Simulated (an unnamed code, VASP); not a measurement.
# CuO in VASP and in the unnamed code

INCAR

```
ALGO = Normal
EDIFF = 1E-6
EDIFFG = -0.01
ENCUT = 600
GGA = PE
IBRION = 2
ISIF = 3
ISMEAR = -1
LASPH = True
LCHARG = False
LDAU = True
LDAUJ = 0 0
LDAUL = 2 -1
LDAUPRINT = 1
LDAUTYPE = 2
LDAUU = 4.5 0
LMAXMIX = 4
LREAL = False
LWAVE = False
NELM = 150
NSW = 60
PREC = Accurate
SIGMA = 0.05
```

KPOINTS

```
k-points
0
Gamma
  10 10 5
```

The input POSCAR:

```
CuO
1.0
    2.3446497600     -1.7133998200      0.0000000000
    2.3446497600      1.7133998200      0.0000000000
   -0.8605499100      0.0000000000      5.0594394800
Cu O
2 2
Direct
    0.0032000000      0.4968000000      0.0000000000
    0.4968000000      0.0032000000      0.5000000000
    0.5714000000      0.4056000000      0.2537000000
    0.4056000000      0.5714000000      0.7537000000
```

The input input.yaml:

```yaml
crystal:
  lattice:
    - [2.34464976, -1.71339982, 0.0]
    - [2.34464976, 1.71339982, 0.0]
    - [-0.86054991, 0.0, 5.05943948]
  atoms:
    - { symbol: Cu, position: [0.0032, 0.4968, 0.0] }
    - { symbol: Cu, position: [0.4968, 0.0032, 0.5] }
    - { symbol: O, position: [0.5714, 0.4056, 0.2537] }
    - { symbol: O, position: [0.4056, 0.5714, 0.7537] }
hamiltonian:
  xc: pbe
  pseudopotentials: { kind: paw }
  hubbard: { sites: [{ species: Cu, l: d, u_eff: 4.5 }] }
kpoints:
  mp_grid: { grid: [10, 10, 5] }
scf:
  occupations: { method: fermi_dirac, width: 0.05 }
output:
  forces: true
  stress: true
  eigenvalues: true
  write_density: true
  write_potential: true
  elf: true
  volumetric_format: npy
relax:
  f_tol: 0.01
  max_steps: 40
  cell: { stress_tol: 0.05 }
```

Alike in both runs: task relaxation of cell and atoms; functional PBE; k mesh 10 × 10 × 5; occupations fermi-dirac, width 0.05 eV; no spin polarisation; Hubbard terms Cu d U = 4.5 eV.

```csv
,VASP,unnamed code
version,VASP 6.6.1,unnamed code
potentials or method,"VASP PAW PBE potentials, release 64 (Cu, O)",unnamed-code PAW
plane-wave cutoff (eV),600,420
valence electrons in the cell,34,50
```

```csv
,VASP,unnamed code,unnamed code less VASP
"gap on the k mesh at the Fermi level, each at its own relaxed structure (eV)",none,none,-
relaxed volume (Å³/atom),11.02,11.39,+0.373
relaxed length of the cell vector where the two differ most in proportion (Å),2.929,2.968,+0.0385
```

The programs project onto different local orbitals, so the same U acts differently, and such runs can settle in different states. A gap of «none» marks a metal or a gap that the smearing closes. VASP's potentials hold 34 valence electrons a cell and the unnamed code's 50, so a difference there can come from the potentials and not from the codes.

Noted on the unnamed code's run: the plane-wave basis is chosen anew once the cell has moved, so the energies of steps on either side of that aren't comparable.

Time and hardware:

|  | VASP | unnamed code |
| --- | --- | --- |
| wall time | not given | 276 s |
| run on | 1 core | 2 threads |
| processor | Intel Xeon 6975P-C | Arm Neoverse V2 |
| launch command | `mpirun -np 1 vasp_std > vasp.out` | `dft run input.yaml --threads 2 --pin off --max-ram 5632MiB --backend cpu --events-out ev --progress --plain --runs-dir out` |

Each time is that of a single run on a host shared with other jobs, which can slow it. The unnamed code's time covers its whole relaxation, of 25 steps. The unnamed code was a development build.
